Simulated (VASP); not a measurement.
Write the native input for VASP 6.6.1 that does the following.

| Property | Result |
| --- | --- |
| Task | single point |
| Functional | PBE |
| Potentials or basis | VASP PAW PBE potentials, release 64 (B, As) |
| Cutoff | 500 eV |
| k mesh | 6 × 6 × 6 |
| Occupations | fermi-dirac, width 0.02 eV |
| Spin | no spin polarisation |
| Dipole correction | no |
| Further INCAR settings | ALGO = Normal; EDIFF = 1e-06; NBANDS = 11 |

The structure of BAs lies in POSCAR:

```
BAs
1.0
    0.0000000000      2.3885000000      2.3885000000
    2.3885000000      0.0000000000      2.3885000000
    2.3885000000      2.3885000000      0.0000000000
B As
1 1
Direct
    0.0020933640     -0.0020933640     -0.0020933640
    0.2500000000      0.2500000000      0.2500000000
```

One way to write it, as run:

INCAR

```
  PREC = Accurate
  ENCUT = 500
  EDIFF = 1E-6
  ISMEAR = -1
  SIGMA = 0.02
  LREAL = F
  LASPH = T
  NELM = 120
  ALGO = Normal
  ISIF = 2
  LWAVE = F
  LCHARG = F
  GGA = PE
  NBANDS = 11
  GGA_COMPAT = F
```

KPOINTS

```
regular mesh
0
Gamma
  6 6 6
```

Potentials or basis: VASP PAW PBE potentials, release 64 (B, As).

Launch:

```console
$ cat potpaw_PBE.64/B/POTCAR potpaw_PBE.64/As/POTCAR > POTCAR
$ mpirun -np 1 vasp_std > vasp.out
```

Results of the run:

| Property | Result |
| --- | --- |
| Pressure | 3.5 GPa |
| Largest force | 0.169 eV/Å |
| Band gap on the k mesh | 1.20 eV, indirect (least direct gap 3.15 eV) |

It took 6.6 s on 1 thread of Intel(R) Xeon(R) 6975P-C (Granite Rapids), with other jobs on the host, peak memory 0.15 GiB.
